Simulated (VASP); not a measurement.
# ScF (P-6m2) in VASP: single point with PBE

Aim: the single point of ScF with PBE.

Everything below comes from runs of VASP 6.6.1. Logs are shortened: lines on timing, memory, paths and dates and some standing lists are left out, and cuts for length are marked.

## 1. The cell of the first run

Symmetry: P-6m2, No. 187, hexagonal system. The conventional cell has a = 3.024 Å, b = 3.024 Å, c = 3.577 Å, α = 90.00°, β = 90.00°, γ = 120.00°. Within 3.3 Å of Sc (site symmetry -6m2) lie 6 F at 2.50 Å and 6 Sc at 3.02 Å. Within 3.3 Å of F (site symmetry -6m2) lie 6 Sc at 2.50 Å and 6 F at 3.02 Å.

The cell was built from a structure type or drawn by symmetry, and may not be a known phase.

## 2. Single point, PBE

The input, INCAR:

```
PREC = Accurate
ENCUT = 600
EDIFF = 1E-6
ISMEAR = 0
SIGMA = 0.2
LREAL = False
LASPH = True
NELM = 120
ALGO = Normal
ISIF = 2
LWAVE = False
LCHARG = False
GGA = PE
NBANDS = 16
GGA_COMPAT = False
```

The input, KPOINTS:

```
Automatic mesh
0
Gamma
  7 7 6
```

The input, POSCAR:

```
ScF
1.0
    3.0244913159     -0.0000000028      0.0000000000
   -1.5122456556      2.6192863145      0.0000000000
    0.0000000000      0.0000000000      3.5769281457
Sc F
1 1
Direct
    0.3333333333      0.6666666667      0.5000000000
    0.0000000000      0.0000000000      0.0000000000
```

Potentials or basis: VASP PAW PBE potentials, release 64 (Sc_sv, F).

The run is started by

```sh
$ cat potpaw_PBE.64/Sc_sv/POTCAR potpaw_PBE.64/F/POTCAR > POTCAR
$ mpirun -np 1 vasp_std > vasp.out
```

OUTCAR:

```text
PREC = Accurate
   ENCUT = 600
   EDIFF = 1E-6
   ISMEAR = 0
   LREAL = False
   LASPH = True
   NELM = 120
   ISIF = 2
   GGA = PE

 ion  position               nearest neighbor table
   1  0.333  0.667  0.500-   2 2.50   2 2.50   2 2.50   2 2.50   2 2.50   2 2.50
   2  0.000  0.000  0.000-   1 2.50   1 2.50   1 2.50   1 2.50   1 2.50   1 2.50

  LATTYP: Found a hexagonal cell.
 ALAT       =     3.0244913159
 C/A-ratio  =     1.1826544606

  Lattice vectors:

 A1 = (   3.0244913159,  -0.0000000028,   0.0000000000)
 A2 = (  -1.5122456556,   2.6192863145,   0.0000000000)
 A3 = (   0.0000000000,   0.0000000000,   3.5769281457)

Analysis of symmetry for initial positions (statically):
=====================================================================
 Subroutine PRICEL returns:
 Original cell was already a primitive cell.

 Routine SETGRP: Setting up the symmetry group for a
 hexagonal supercell.

 Subroutine GETGRP returns: Found 12 space group operations
 (whereof 12 operations were pure point group operations)
 out of a pool of 24 trial point group operations.

The static configuration has the point symmetry D_3h.

Analysis of symmetry for dynamics (positions and initial velocities):
=====================================================================
 Subroutine PRICEL returns:
 Original cell was already a primitive cell.

 Routine SETGRP: Setting up the symmetry group for a
 hexagonal supercell.

 Subroutine GETGRP returns: Found 12 space group operations
 (whereof 12 operations were pure point group operations)
 out of a pool of 24 trial point group operations.

The dynamic configuration has the point symmetry D_3h.

 Subroutine INISYM returns: Found 12 space group operations
 (whereof 12 operations are pure point group operations),
 and found     1 'primitive' translations

----------------------------------------------------------------------------------------

                                     Primitive cell

  volume of cell :      28.3365

  direct lattice vectors                    reciprocal lattice vectors
     3.024491316 -0.000000003  0.000000000     0.330634112  0.190891693  0.000000000
    -1.512245656  2.619286315  0.000000000     0.000000000  0.381783387  0.000000000
     0.000000000  0.000000000  3.576928146     0.000000000  0.000000000  0.279569496

  length of vectors
     3.024491316  3.024491316  3.576928146     0.381783387  0.381783387  0.279569496

  position of ions in fractional coordinates (direct lattice)
     0.333333333  0.666666667  0.500000000
     0.000000000  0.000000000  0.000000000

  ion indices of the primitive-cell ions
   primitive index   ion index
                 1           1
                 2           2

----------------------------------------------------------------------------------------

 KPOINTS: Automatic mesh

Automatic generation of k-mesh.
 Grid dimensions read from file:
 generate k-points for:    7    7    6

 Generating k-lattice:

  Cartesian coordinates                     Fractional coordinates (reciprocal lattice)
     0.047233445  0.027270242  0.000000000     0.142857143  0.000000000  0.000000000
     0.000000000  0.054540484  0.000000000    -0.000000000  0.142857143  0.000000000
     0.000000000  0.000000000  0.046594916     0.000000000  0.000000000  0.166666667

  Length of vectors
     0.054540484  0.054540484  0.046594916

  Shift w.r.t. Gamma in fractional coordinates (k-lattice)
     0.000000000  0.000000000  0.000000000

 Subroutine IBZKPT returns following result:
 ===========================================

 Found     32 irreducible k-points:

 Following reciprocal coordinates:
            Coordinates               Weight
  0.000000  0.000000  0.000000      1.000000
  0.142857  0.000000  0.000000      6.000000
  0.285714  0.000000  0.000000      6.000000
  0.428571  0.000000  0.000000      6.000000
  0.142857  0.142857  0.000000      6.000000
  0.285714  0.142857  0.000000     12.000000
[... 16 lines left out ...]
  0.428571  0.142857  0.333333     12.000000
  0.285714  0.285714  0.333333     12.000000
 [... further k-points ...]
   k-points           NKPTS =     32   k-points in BZ     NKDIM =     32   number of bands    NBANDS=     16
   number of dos      NEDOS =    301   number of ions     NIONS =      2
   total plane-waves  NPLWV =  17280
   dimension x,y,z NGX =    24 NGY =   24 NGZ =   30
   dimension x,y,z NGXF=    48 NGYF=   48 NGZF=   60
   ions per type =               1   1
   NGX,Y,Z   is equivalent  to a cutoff of  13.19, 13.19, 13.94 a.u.
   NGXF,Y,Z  is equivalent  to a cutoff of  26.38, 26.38, 27.89 a.u.
 SYSTEM =  unknown system
   PREC   = accura    normal or accurate (medium, high low for compatibility)
   ISTART =      0    job   : 0-new  1-cont  2-samecut
   ICHARG =      2    charge: 1-file 2-atom 10-const
   ISPIN  =      1    spin polarized calculation?
   LNONCOLLINEAR =      F non collinear calculations
   LSORBIT =      F    spin-orbit coupling
   LASPH  =      T    aspherical Exc in radial PAW
   ENCUT  =  600.0 eV  44.10 Ry    6.64 a.u.   6.04  6.04  7.14*2*pi/ulx,y,z
   NELM   =    120;   NELMIN=  2; NELMDL= -5     # of ELM steps
   EDIFF  = 0.1E-05   stopping-criterion for ELM
   LREAL  =      F    real-space projection
[... 7 lines left out ...]
   TEBEG  =    0.0;   TEEND  =   0.0 temperature during run
   PSTRESS=    0.0 pullay stress
   NELECT =      18.0000    total number of electrons
   NUPDOWN=      -1.0000    fix difference up-down
   EMIN   =  10.00;   EMAX   =-10.00  energy-range for DOS
   EFERMI =   0.00;   METHOD = LEGACY
   ISMEAR =     0;   SIGMA  =   0.20  broadening in eV -4-tet -1-fermi 0-gaus
   EFERMI_NEDOS =   21; number of points for ismear=-14 and -15
   IALGO  =     38    algorithm
   IMIX   =      4    mixing-type and parameters
     AMIX     =   0.40;   BMIX     =  1.00
     AMIX_MAG =   1.60;   BMIX_MAG =  1.00
  volume/ion in A,a.u.               =      14.17        95.61
  Fermi-wavevector in a.u.,A,eV,Ry     =   1.407291  2.659394 26.945892  1.980467
  Thomas-Fermi vector in A             =   2.529565
   LORBIT       =      0    0 simple, 1 ext, 2 COOP (PROOUT), +10 PAW based schemes
   GGA     = PE    functional components
   LHFCALC =     F    Hartree Fock is set to
   AEXX    =    0.0000 exact exchange contribution
   IVDW    =     0    specifies the selected vdW correction
   LEPSILON=     F    determine dielectric tensor
   LRPA    =     F    only Hartree local field effects (RPA)
 non-spin polarized calculation
 Gauss-broadening in eV      SIGMA  =   0.20
  energy-cutoff  :      600.00
  volume of cell :       28.34
 maximum number of plane-waves:       958
   NGX = 13   NGY = 13   NGZ = 15

 number of electron      18.0000002 magnetization

 Free energy of the ion-electron system (eV)
  ---------------------------------------------------
  ext. energy  EPLUGINS =         0.00000000
  ---------------------------------------------------
  free energy    TOTEN  =       -12.06000644 eV

  energy without entropy =      -12.04951806  energy(sigma->0) =      -12.05476225

 E-fermi :   6.1659     XC(G=0): -10.5849

 val. band max:        6.1449745941   @ k =   0.0000   0.0000   0.1667
 cond. band min:       6.2215961413   @ k =   0.1429   0.0000   0.0000
 fundamental gap:      0.0766215472
 Fermi energy:         6.1659156146

 k-point     1 :       0.0000    0.0000    0.0000
  band No.  band energies     occupation
      1     -44.1266      2.00000
      2     -23.0124      2.00000
      3     -22.3328      2.00000
      4     -22.3328      2.00000
      5     -20.6137      2.00000
      6      -2.1069      2.00000
[... 8 lines left out ...]
     15      16.0475      0.00000
     16      17.4831      0.00000

 k-point     2 :       0.1429    0.0000    0.0000
  band No.  band energies     occupation
      1     -44.1074      2.00000
      2     -22.9929      2.00000
      3     -22.4989      2.00000
      4     -22.3606      2.00000
      5     -20.5118      2.00000
      6      -2.1404      2.00000
[... 8 lines left out ...]
     15      16.3763      0.00000
     16      17.5319      0.00000

 k-point     3 :       0.2857    0.0000    0.0000
  band No.  band energies     occupation
      1     -44.0641      2.00000
      2     -22.9487      2.00000
      3     -22.8304      2.00000
      4     -22.4224      2.00000
      5     -20.3181      2.00000
      6      -2.5275      2.00000
[... 8 lines left out ...]
     15      16.6898      0.00000
     16      17.2291      0.00000

 k-point     4 :       0.4286    0.0000    0.0000
  band No.  band energies     occupation
      1     -44.0291      2.00000
      2     -23.0701      2.00000
      3     -22.9131      2.00000
      4     -22.4714      2.00000
      5     -20.1828      2.00000
      6      -3.0555      2.00000
[... 8 lines left out ...]
     15      14.4595      0.00000
     16      18.0393      0.00000

 k-point     5 :       0.1429    0.1429    0.0000
  band No.  band energies     occupation
      1     -44.0762      2.00000
      2     -22.9610      2.00000
      3     -22.7223      2.00000
      4     -22.4280      2.00000
      5     -20.3669      2.00000
      6      -2.2709      2.00000
[... 8 lines left out ...]
     15      17.0069      0.00000
     16      17.2642      0.00000

 k-point     6 :       0.2857    0.1429    0.0000
  band No.  band energies     occupation
      1     -44.0370      2.00000
      2     -22.9601      2.00000
      3     -22.9211      2.00000
      4     -22.5274      2.00000
      5     -20.2067      2.00000
      6      -2.7933      2.00000
[... 8 lines left out ...]
     15      15.5847      0.00000
     16      17.5907      0.00000

 k-point     7 :       0.4286    0.1429    0.0000
  band No.  band energies     occupation
      1     -44.0194      2.00000
      2     -23.0582      2.00000
      3     -22.9032      2.00000
      4     -22.5727      2.00000
      5     -20.1402      2.00000
      6      -2.9938      2.00000
[... 8 lines left out ...]
     15      13.9282      0.00000
     16      17.2343      0.00000

 k-point     8 :       0.2857    0.2857    0.0000
  band No.  band energies     occupation
      1     -44.0151      2.00000
      2     -22.9695      2.00000
      3     -22.8988      2.00000
      4     -22.7081      2.00000
      5     -20.1175      2.00000
      6      -2.7324      2.00000
[... 8 lines left out ...]
     15      14.5047      0.00000
     16      15.6506      0.00000

 k-point     9 :       0.0000    0.0000    0.1667
  band No.  band energies     occupation
      1     -44.1243      2.00000
      2     -23.1230      2.00000
      3     -22.3309      2.00000
      4     -22.3309      2.00000
      5     -20.4859      2.00000
      6      -2.4448      2.00000
[... 8 lines left out ...]
     15      14.3196      0.00000
     16      18.6702      0.00000
[... 172 lines left out ...]
 k-point    19 :       0.2857    0.0000    0.3333
  band No.  band energies     occupation
      1     -44.0582      2.00000
      2     -23.1368      2.00000
      3     -22.7392      2.00000
      4     -22.4152      2.00000
      5     -20.2564      2.00000
      6      -2.6603      2.00000
[... 8 lines left out ...]
     15      13.3639      0.00000
     16      17.4487      0.00000

 k-point    20 :       0.4286    0.0000    0.3333
  band No.  band energies     occupation
      1     -44.0238      2.00000
      2     -23.0367      2.00000
      3     -22.9493      2.00000
      4     -22.4633      2.00000
      5     -20.2651      2.00000
      6      -2.8686      2.00000
[... 8 lines left out ...]
     15      14.2520      0.00000
     16      15.5974      0.00000

 k-point    21 :       0.1429    0.1429    0.3333
  band No.  band energies     occupation
      1     -44.0701      2.00000
      2     -23.1722      2.00000
      3     -22.6445      2.00000
      4     -22.4179      2.00000
      5     -20.2542      2.00000
      6      -2.6925      2.00000
[... 8 lines left out ...]
     15      13.0524      0.00000
     16      18.2450      0.00000

 k-point    22 :       0.2857    0.1429    0.3333
  band No.  band energies     occupation
      1     -44.0315      2.00000
      2     -23.0549      2.00000
      3     -22.8548      2.00000
      4     -22.5106      2.00000
      5     -20.2604      2.00000
      6      -2.6459      2.00000
[... 8 lines left out ...]
     15      14.2888      0.00000
     16      16.1553      0.00000

 k-point    23 :       0.4286    0.1429    0.3333
  band No.  band energies     occupation
      1     -44.0142      2.00000
      2     -23.0013      2.00000
      3     -22.9444      2.00000
      4     -22.5530      2.00000
      5     -20.2651      2.00000
      6      -2.8349      2.00000
[... 8 lines left out ...]
     15      14.0379      0.00000
     16      15.9112      0.00000

 k-point    24 :       0.2857    0.2857    0.3333
  band No.  band energies     occupation
      1     -44.0100      2.00000
      2     -22.9809      2.00000
      3     -22.8639      2.00000
      4     -22.6806      2.00000
      5     -20.2630      2.00000
      6      -2.6382      2.00000
[... 8 lines left out ...]
     15      14.5227      0.00000
     16      15.8709      0.00000

 [... further k-points ...]

------------------------ aborting loop because EDIFF is reached ----------------------------------------

  FORCE on cell =-STRESS in cart. coord.  units (eV):
  Direction    XX          YY          ZZ          XY          YZ          ZX
  --------------------------------------------------------------------------------------
  -------------------------------------------------------------------------------------
  Total        0.0100275      0.0100275      0.0438430     -0.0000000      0.0000000      0.0000000
  in kB        0.5669679      0.5669679      2.4789384     -0.0000000      0.0000000      0.0000000
  external PRESSURE =       1.2042914 kB  Pullay stress =       0.0000000 kB

 VOLUME and BASIS-vectors are now :
 -----------------------------------------------------------------------------
  energy-cutoff  :      600.00
  volume of cell :       28.34
      direct lattice vectors                 reciprocal lattice vectors
     3.024491316 -0.000000003  0.000000000     0.330634112  0.190891693  0.000000000
    -1.512245656  2.619286315  0.000000000     0.000000000  0.381783387  0.000000000
     0.000000000  0.000000000  3.576928146     0.000000000  0.000000000  0.279569496

 POSITION                                       TOTAL-FORCE (eV/Angst)
 -----------------------------------------------------------------------------------
      0.00000      1.74619      1.78846         0.000000      0.000000      0.000000
      0.00000      0.00000      0.00000        -0.000000      0.000000      0.000000
 -----------------------------------------------------------------------------------
    total drift:                                0.000000     -0.000000     -0.000000

  FREE ENERGIE OF THE ION-ELECTRON SYSTEM (eV)
  ---------------------------------------------------
  free  energy   TOTEN  =       -12.0600064449 eV

  energy  without entropy=      -12.0495180576  energy(sigma->0) =      -12.05476225
```

It took 14 s on 1 thread of Intel Xeon Platinum 8488C (Sapphire Rapids), shared host; peak memory 0.15 GiB.

Results:

```yaml
Free_energy: -12.0600 eV
Pressure: 0.1 GPa
Band_gap_on_the_k_mesh: zero (bands 9 and 10 overlap by 0.28 eV)
```

Levels at points of the mesh, in eV from the Fermi level:
```
           k point  band 6  band 7  band 8  band 9  band 10  band 11  band 12  band 13
(0.00, 0.00, 0.00)   -8.27   -7.43   -7.43   -3.25    -0.40     1.25     1.25     2.64
(0.00, 0.00, 0.50)   -9.41   -7.42   -7.42   -1.46     0.98     0.98     2.36     2.47
```
